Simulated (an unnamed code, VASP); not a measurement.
**MoS2: VASP beside the unnamed code**

```
CELL_PARAMETERS angstrom
3.14930 0.00000 0.00000
-1.57465 2.72737 0.00000
0.00000 0.00000 12.08914
ATOMIC_POSITIONS crystal
Mo 0.33333 0.66667 0.25000
Mo 0.66667 0.33333 0.75000
S 0.33333 0.66667 0.62048
S 0.66667 0.33333 0.12048
S 0.33333 0.66667 0.87952
S 0.66667 0.33333 0.37952
```

Alike in both runs: functional PBE; dispersion D3(BJ); k mesh 12 × 12 × 3; no spin polarisation.

The unnamed code relaxed the structure, and its values are those at the end. VASP's run is a single point on that final structure, the one shown.

|  | VASP | unnamed code |
| --- | --- | --- |
| version | VASP 6.6.1 | unnamed code |
| potentials or method | VASP PAW PBE potentials, release 64 (Mo_sv, S) | scalar-relativistic, plane waves, PAW |
| plane-wave cutoff (eV) | 520 | 420 |
| occupations | gaussian, width 0.01 eV | fixed |
| valence electrons in the cell | 52 | 52 |

VASP gave:

* gap on the k mesh at the Fermi level (eV): 0.80
* least direct gap on the mesh (eV): 1.70
* pressure (GPa): -0.1
* rms of the force components (eV/Å): 0.006

Problem. What did the unnamed code give for the same quantities?

Solution. gap on the k mesh at the Fermi level (eV): 0.78; least direct gap on the mesh (eV): 1.70; pressure (GPa): 0.0; rms of the force components (eV/Å): 0.000.

How long it took:

|  | VASP | unnamed code |
| --- | --- | --- |
| wall time | not given | 15 s |
| run on | 1 core | 8 threads |
| processor | Intel Xeon 8259CL | Arm Neoverse N1 |
| launch command | `mpirun -np 1 vasp_std > vasp.out` | `dft run input.yaml --threads 8 --pin off --max-ram 10240MiB --backend cpu --events-out ev --progress --plain --runs-dir out` |

Each run was timed once on a shared host, so it is rough. The unnamed code's time covers its whole relaxation, of 7 steps. The unnamed code was a development build.
